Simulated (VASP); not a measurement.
# Si3C (R3m) in VASP: single point with PBEsol

Aim: the single point of Si3C with PBEsol.

All numbers are computed with VASP 6.6.1; they aren't measurements. Logs are shortened: lines on timing, memory, paths and dates and some standing lists are left out, and cuts for length are marked.

### Step 1. The cell of the first run

Symmetry: R3m, No. 160, trigonal system. Conventional cell: a = 3.511 Å, b = 3.511 Å, c = 17.199 Å, α = 90.00°, β = 90.00°, γ = 120.00°. C (site symmetry 3m) has 4 Si at 1.90 to 2.09 Å within 2.5 Å. Si (site symmetry 3m) has 4 Si at 2.25 to 2.32 Å within 3.0 Å. Within 2.5 Å of Si (site symmetry 3m) lie 1 C at 1.90 Å and 3 Si at 2.25 Å. Si (site symmetry 3m) has 3 C at 2.09 Å and 1 Si at 2.32 Å within 2.8 Å.

### Step 2. Single point, PBEsol

INCAR reads:

```
SYSTEM = Si3C
PREC = Accurate ; ENCUT = 600
EDIFF = 1E-6 ; ISMEAR = 0
SIGMA = 0.01 ; LREAL = .False.
LASPH = .True. ; NELM = 120
ALGO = Normal ; ISIF = 2
LWAVE = .False. ; LCHARG = .False.
GGA = PS ; NBANDS = 16
GGA_COMPAT = .False.
```

KPOINTS reads:

```
Automatic mesh
0
Gamma
  12 12 12
  0 0 0
```

POSCAR reads:

```
Si3C
1.0
    0.0000000000     -2.4825000000     -2.4825000000
   -2.4825000000      0.0000000000     -2.4825000000
    2.4825000000      2.4825000000     -4.9650000000
C Si
1 3
Direct
    0.5005401613      0.5005401613      0.4983795162
    0.0016435699      0.0016435699     -0.0049307096
    0.6111763857      0.6111763857      0.1664708429
    0.1366398832      0.1366398832      0.5900803505
```

Potentials or basis: VASP PAW PBE potentials, release 64 (C, Si).

Command:

```console
$ cat potpaw_PBE.64/C/POTCAR potpaw_PBE.64/Si/POTCAR > POTCAR
$ mpirun -np 1 vasp_std > vasp.out
```

OUTCAR:

```text
SYSTEM = Si3C
   PREC = Accurate
   ENCUT = 600
   EDIFF = 1E-6
   ISMEAR = 0
   LREAL = .False.
   LASPH = .True.
   NELM = 120
   ISIF = 2
   GGA = PS

 ion  position               nearest neighbor table
   1  0.501  0.501  0.498-   3 1.90   4 2.09   4 2.09   4 2.09
   2  0.002  0.002  0.995-   3 2.25   3 2.25   3 2.25   4 2.32
   3  0.611  0.611  0.166-   1 1.90   2 2.25   2 2.25   2 2.25
   4  0.137  0.137  0.590-   1 2.09   1 2.09   1 2.09   2 2.32

  LATTYP: Found a trigonal (rhomboedric) cell.
 ALAT       =     6.0808582865
 COS(alpha) =     0.8333333333

  Lattice vectors:

 A1 = (   2.4825000000,   4.9650000000,  -2.4825000000)
 A2 = (   4.9650000000,   2.4825000000,  -2.4825000000)
 A3 = (   2.4825000000,   2.4825000000,  -4.9650000000)

Analysis of symmetry for initial positions (statically):
=====================================================================
 Subroutine PRICEL returns:
 Original cell was already a primitive cell.

 Routine SETGRP: Setting up the symmetry group for a
 trigonal (rhombohedral) supercell.

 Subroutine GETGRP returns: Found  6 space group operations
 (whereof  6 operations were pure point group operations)
 out of a pool of 12 trial point group operations.

The static configuration has the point symmetry C_3v.

Analysis of symmetry for dynamics (positions and initial velocities):
=====================================================================
 Subroutine PRICEL returns:
 Original cell was already a primitive cell.

 Routine SETGRP: Setting up the symmetry group for a
 trigonal (rhombohedral) supercell.

 Subroutine GETGRP returns: Found  6 space group operations
 (whereof  6 operations were pure point group operations)
 out of a pool of 12 trial point group operations.

The dynamic configuration has the point symmetry C_3v.

 Subroutine INISYM returns: Found  6 space group operations
 (whereof  6 operations are pure point group operations),
 and found     1 'primitive' translations

----------------------------------------------------------------------------------------

                                     Primitive cell

  volume of cell :      61.1967

  direct lattice vectors                    reciprocal lattice vectors
     0.000000000 -2.482500000 -2.482500000     0.100704935 -0.302114804 -0.100704935
    -2.482500000  0.000000000 -2.482500000    -0.302114804  0.100704935 -0.100704935
     2.482500000  2.482500000 -4.965000000     0.100704935  0.100704935 -0.100704935

  length of vectors
[... 83 lines left out ...]
   LASPH  =      T    aspherical Exc in radial PAW
   ENCUT  =  600.0 eV  44.10 Ry    6.64 a.u.   7.01  7.01 12.14*2*pi/ulx,y,z
   NELM   =    120;   NELMIN=  2; NELMDL= -5     # of ELM steps
   EDIFF  = 0.1E-05   stopping-criterion for ELM
   LREAL  =      F    real-space projection
[... 7 lines left out ...]
   TEBEG  =    0.0;   TEEND  =   0.0 temperature during run
   PSTRESS=    0.0 pullay stress
   NELECT =      16.0000    total number of electrons
   NUPDOWN=      -1.0000    fix difference up-down
   EMIN   =  10.00;   EMAX   =-10.00  energy-range for DOS
   EFERMI =   0.00;   METHOD = LEGACY
   ISMEAR =     0;   SIGMA  =   0.01  broadening in eV -4-tet -1-fermi 0-gaus
   EFERMI_NEDOS =   21; number of points for ismear=-14 and -15
   IALGO  =     38    algorithm
   IMIX   =      4    mixing-type and parameters
     AMIX     =   0.40;   BMIX     =  1.00
     AMIX_MAG =   1.60;   BMIX_MAG =  1.00
  volume/ion in A,a.u.               =      15.30       103.24
  Fermi-wavevector in a.u.,A,eV,Ry     =   1.046821  1.978204 14.909717  1.095833
  Thomas-Fermi vector in A             =   2.181675
   LORBIT       =      0    0 simple, 1 ext, 2 COOP (PROOUT), +10 PAW based schemes
   GGA     = PS    functional components
   LHFCALC =     F    Hartree Fock is set to
   AEXX    =    0.0000 exact exchange contribution
   IVDW    =     0    specifies the selected vdW correction
   LEPSILON=     F    determine dielectric tensor
   LRPA    =     F    only Hartree local field effects (RPA)
 non-spin polarized calculation
 Gauss-broadening in eV      SIGMA  =   0.01
  energy-cutoff  :      600.00
  volume of cell :       61.20
 maximum number of plane-waves:      2064
   NGX = 13   NGY = 13   NGZ = 25

 number of electron      16.0000000 magnetization

 Free energy of the ion-electron system (eV)
  ---------------------------------------------------
  ext. energy  EPLUGINS =         0.00000000
  ---------------------------------------------------
  free energy    TOTEN  =       -25.66768824 eV

  energy without entropy =      -25.66764904  energy(sigma->0) =      -25.66766864

 E-fermi :   7.3633     XC(G=0): -10.2860

 val. band max:        7.3633463746   @ k =   0.5000   0.4167  -0.0000
 cond. band min:       7.4035010548   @ k =  -0.0833   0.0000   0.0833
 fundamental gap:      0.0401546802
 Fermi energy:         7.3633471888

 k-point     1 :       0.0000    0.0000    0.0000
  band No.  band energies     occupation
      1      -7.2437      2.00000
      2      -3.6473      2.00000
      3      -1.2267      2.00000
      4       4.3809      2.00000
      5       4.3809      2.00000
      6       6.2592      2.00000
[... 433 lines left out ...]
      3      -0.4478      2.00000
      4       0.5193      2.00000
      5       1.8131      2.00000
      6       2.5910      2.00000
[... 8 lines left out ...]
     15      14.3497      0.00000
     16      15.1308      0.00000

 [... further k-points ...]

------------------------ aborting loop because EDIFF is reached ----------------------------------------

  FORCE on cell =-STRESS in cart. coord.  units (eV):
  Direction    XX          YY          ZZ          XY          YZ          ZX
  --------------------------------------------------------------------------------------
  -------------------------------------------------------------------------------------
  Total       -1.4263840     -1.4263840     -1.4263840      1.2081242     -1.2081242     -1.2081242
  in kB      -37.3438665    -37.3438665    -37.3438665     31.6296503    -31.6296503    -31.6296503
  external PRESSURE =     -37.3438665 kB  Pullay stress =       0.0000000 kB

 VOLUME and BASIS-vectors are now :
 -----------------------------------------------------------------------------
  energy-cutoff  :      600.00
  volume of cell :       61.20
      direct lattice vectors                 reciprocal lattice vectors
     0.000000000 -2.482500000 -2.482500000     0.100704935 -0.302114804 -0.100704935
    -2.482500000  0.000000000 -2.482500000    -0.302114804  0.100704935 -0.100704935
     2.482500000  2.482500000 -4.965000000     0.100704935  0.100704935 -0.100704935

 POSITION                                       TOTAL-FORCE (eV/Angst)
 -----------------------------------------------------------------------------------
     -0.00536     -0.00536     -4.95964         0.003139      0.003139     -0.003139
      2.46618      2.46618     -4.94868         0.001421      0.001421     -0.001421
     -1.10398     -1.10398     -3.86102        -0.005204     -0.005204      0.005204
      1.12567      1.12567     -3.60817         0.000644      0.000644     -0.000644
 -----------------------------------------------------------------------------------
    total drift:                               -0.000080     -0.000080      0.000081

  FREE ENERGIE OF THE ION-ELECTRON SYSTEM (eV)
  ---------------------------------------------------
  free  energy   TOTEN  =       -25.6676882377 eV

  energy  without entropy=      -25.6676490399  energy(sigma->0) =      -25.66766864
```

OSZICAR:

```text
N       E                     dE             d eps       ncg     rms          rms(c)
DAV:   1     0.284707732314E+02    0.28471E+02   -0.69374E+03  6048   0.932E+02
DAV:   2    -0.244778833577E+02   -0.52949E+02   -0.47452E+02  8176   0.143E+02
DAV:   3    -0.272459371668E+02   -0.27681E+01   -0.27337E+01  8232   0.300E+01
DAV:   4    -0.272773276201E+02   -0.31390E-01   -0.31384E-01  7488   0.388E+00
DAV:   5    -0.272777351125E+02   -0.40749E-03   -0.40747E-03  8416   0.432E-01    0.882E+00
DAV:   6    -0.258035442922E+02    0.14742E+01   -0.22102E+00  7776   0.963E+00    0.460E+00
DAV:   7    -0.256952473532E+02    0.10830E+00   -0.50712E-01  8600   0.449E+00    0.224E+00
DAV:   8    -0.256695109153E+02    0.25736E-01   -0.90370E-02  8744   0.184E+00    0.551E-01
DAV:   9    -0.256675726702E+02    0.19382E-02   -0.11404E-02  8104   0.808E-01    0.269E-01
DAV:  10    -0.256676715856E+02   -0.98915E-04   -0.16463E-03  8032   0.235E-01    0.933E-02
DAV:  11    -0.256676824019E+02   -0.10816E-04   -0.89130E-05  7832   0.601E-02    0.303E-02
DAV:  12    -0.256676878732E+02   -0.54713E-05   -0.19014E-05  7960   0.297E-02    0.104E-02
DAV:  13    -0.256676882377E+02   -0.36453E-06   -0.17413E-06  6592   0.774E-03
   1 F= -.25667688E+02 E0= -.25667669E+02  d E =-.391978E-04
```

stdout:

```text
POSCAR found type information on POSCAR C Si
 POSCAR found :  2 types and       4 ions
 scaLAPACK will be used
 -----------------------------------------------------------------------------
|                                                                             |
|                                                                             |
|     You enforced a specific xc type in the INCAR file but a different       |
|     I HOPE YOU KNOW WHAT YOU ARE DOING!                                     |
|                                                                             |
 -----------------------------------------------------------------------------

 LDA part: xc-table for (Slater+PW92), standard interpolation
 POSCAR, INCAR and KPOINTS ok, starting setup
 FFT: planning ... GRIDC
 FFT: planning ... GRID_SOFT
 FFT: planning ... GRID
 WAVECAR not read
 entering main loop
```

It took 4.3 min on 1 thread of Intel Xeon 8481C, shared host; peak memory 0.32 GiB.

Results:

- Free energy: -25.6677 eV
- Pressure: -3.7 GPa
- Largest force: 0.009 eV/Å
- Band gap on the k mesh: zero (bands 8 and 9 overlap by 0.86 eV)

Forces in eV/Å, atoms in the order of the input:
```
C    0.003  0.003 -0.003
Si   0.001  0.001 -0.001
Si  -0.005 -0.005  0.005
Si   0.001  0.001 -0.001
```

Stress tensor (GPa, compression positive):
```
-3.73  3.16 -3.16
 3.16 -3.73 -3.16
-3.16 -3.16 -3.73
```

Levels at points of the mesh, in eV from the Fermi level:
```
           k point  band 6  band 7  band 8  band 9  band 10  band 11
(0.00, 0.00, 0.00)   -1.10   -0.25    0.44    0.44     3.05     3.06
(0.50, 0.00, 0.00)   -4.45   -4.24   -1.85    0.59     1.81     3.26
(0.50, 0.50, 0.00)   -3.98   -2.03   -1.27   -0.42     0.75     1.98
(0.00, 0.00, 0.50)   -2.96    0.09    0.09    0.49     2.61     3.55
```

Caveat: the cell stands under tension; the PAW data sets were made with another functional, which shifts forces and pressure a little.

The gap in the log of VASP goes by the Fermi energy; the results here count the filled bands.